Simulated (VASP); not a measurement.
Runs of VASP 6.6.1 on ZrB2. The structure is that of space group P6/mmm (No. 191), or close to it. The cells are those of the table. 

| cell | cutoff (eV) | gap on the mesh (eV) | pressure (GPa) | largest force (eV/Å) |
| --- | --- | --- | --- | --- |
| a = 3.165, b = 3.165, c = 3.555 Å, angles 90.0, 90.0, 120.0°, 3 atoms | 420 | none | (b) | - |
| a = 3.165, b = 3.165, c = 3.450 Å, angles 90.0, 90.0, 120.0°, 3 atoms | 420 | none | -2.0 | - |
| a = 3.165, b = 3.165, c = 3.485 Å, angles 90.0, 90.0, 120.0°, 3 atoms | 420 | none | -4.5 | - |
| a = 3.165, b = 3.179, c = 3.520 Å, angles 90.2, 90.6, 120.4°, 3 atoms | 520 | none | (a) | 0.02 |
| a = 3.165, b = 3.192, c = 3.520 Å, angles 90.4, 91.1, 120.9°, 3 atoms | 520 | none | -6.5 | 0.05 |

Alike in all rows: task electric field gradients; level LDA; potentials or basis VASP PAW LDA potentials, release 64 (Zr_sv, B); no spin polarisation; k mesh 13 × 13 × 10; smearing fermi-dirac 0.03 eV.

Estimate the missing entries.

(a) -6.7; (b) -8.9.

Caveats: the cell stands under tension (at least some runs); the stress differs along the axes, from -5 to 3 GPa (at least some runs).

A k mesh can miss the band edges, and the runs leave out spin-orbit coupling on Zr.

A gap of «none» marks levels without a gap at the run's occupations.

Timing: 5 timed runs behind this (inputs of 3 atoms) took 14 s to 5.5 min of wall time each (median 26 s), on one MPI rank of Intel Xeon 8481C or Intel Xeon Platinum 8259CL (Skylake/Cascade Lake). Launch command: `mpirun -np 1 vasp_std > vasp.out`. The hosts were shared with other jobs, which can slow a run.
